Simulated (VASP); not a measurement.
Here is a VASP 6.6.1 calculation.

The input INCAR:

```
SYSTEM = Co
PREC = Accurate ; ENCUT = 520
EDIFF = 1E-6 ; ISMEAR = -1
SIGMA = 0.1 ; LREAL = .FALSE.
LASPH = .TRUE. ; NELM = 60
ALGO = Normal ; ISIF = 2
LWAVE = .FALSE. ; LCHARG = .FALSE.
GGA = PE ; NBANDS = 10
```

Contents of KPOINTS:

```
Automatic mesh
0
G
  26 26 26
  0 0 0
```

POSCAR

```
Co
1.0
   -1.3450430449      1.3450430449      1.3450430449
    1.3450430449     -1.3450430449      1.3450430449
    1.3450430449      1.3450430449     -1.3450430449
Co
1
Direct
    0.0000000000      0.0000000000      0.0000000000
```

Potentials or basis: VASP PAW PBE potentials, release 64 (Co).

Run with:

```bash
$ cat potpaw_PBE.64/Co/POTCAR > POTCAR
$ mpirun -np 1 vasp_std > vasp.out
```

Q: What does it give for the pressure?

A: 22.6 GPa.

Caveat: the run has no spin polarisation. Spin polarisation is off, so any magnetic state and its effect on volume and gap are missing.

Timing: the PBE single point behind this took 42 s (wall time) on one MPI rank of Intel Xeon 6975P-C. The host was shared, so the time is rough.
